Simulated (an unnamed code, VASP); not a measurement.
Two plane-wave programs on Ta2N

File INCAR:

```
PREC = Accurate ; ENCUT = 520
EDIFF = 1E-6 ; ISMEAR = 0
SIGMA = 0.15 ; LREAL = False
LASPH = True ; NELM = 60
ALGO = Normal ; ISIF = 2
LWAVE = False ; LCHARG = False
NBANDS = 20
```

KPOINTS

```
Automatic mesh
0
Gamma
  18 18 10
```

File POSCAR:

```
Ta2N
1.0
    3.1164360754      0.0000000000      0.0000000000
   -1.5582180377      2.6989128106      0.0000000000
    0.0000000000      0.0000000000      4.7441506376
Ta N
2 1
Direct
    0.6666666667      0.3333333333      0.7466885012
    0.3333333333      0.6666666667      0.2533114988
    0.0000000000      0.0000000000      0.0000000000
```

Input for the unnamed code:

```yaml
crystal:
  lattice:
    - [3.1164360754, 0.0, 0.0]
    - [-1.5582180377, 2.6989128106, 0.0]
    - [0.0, 0.0, 4.7441506376]
  atoms:
    - { symbol: Ta, position: [0.6666666667, 0.3333333333, 0.7466885012] }
    - { symbol: Ta, position: [0.3333333333, 0.6666666667, 0.2533114988] }
    - { symbol: "N", position: [0.0, 0.0, 0.0] }
basis:
  ecutwfc: 520.0
kpoints:
  mp_grid: { grid: [18, 18, 10] }
hamiltonian:
  xc: lda
  pseudopotentials: { kind: paw, paw: { folder: soft_1 } }
scf:
  occupations: { method: gaussian, width: 0.15 }
output:
  forces: true
  stress: true
  eigenvalues: true
```

Alike in both runs: task single point; functional LDA; k mesh 18 × 18 × 10; occupations gaussian, width 0.15 eV; no spin polarisation.

|  | VASP | unnamed code |
| --- | --- | --- |
| version | VASP 6.6.1 | unnamed code |
| potentials or method | VASP PAW LDA potentials, release 64 (Ta_pv, N), cutoff 520 eV | scalar-relativistic, plane waves, PAW |
| valence electrons in the cell | 27 | 31 |

|  | VASP | unnamed code | unnamed code less VASP |
| --- | --- | --- | --- |
| gap on the k mesh at the Fermi level (eV) | none | none | - |
| pressure (GPa) | -6.3 | -7.7 | -1.42 |
| traceless stress, the component that is largest in VASP (GPa) | 3.87 | 3.95 | +0.084 |
| rms of the force components (eV/Å) | 0.147 | 0.169 | +0.0218 |

LDA's correlation is that of Perdew and Zunger in VASP and of Perdew and Wang (1992) in the unnamed code. Atom by atom the forces differ by 0.022 eV/Å (rms over components). A gap of «none» marks a metal or a gap that the smearing closes. VASP's potentials hold 27 valence electrons a cell and the unnamed code's 31, so a difference there can come from the potentials and not from the codes.

Spin-orbit coupling is off throughout.

Cost of the runs:

- unnamed code: 19 s of wall time on 2 threads of an Arm Neoverse N1, started by `dft run input.yaml --threads 2 --pin off --max-ram 4096MiB --backend cpu --events-out ev --progress --plain --runs-dir out`.

Each run was timed once on a host shared with other jobs, which can slow it. A run may also have computed things that aren't shown. The unnamed code was a development build. These times show the scale of the cost.
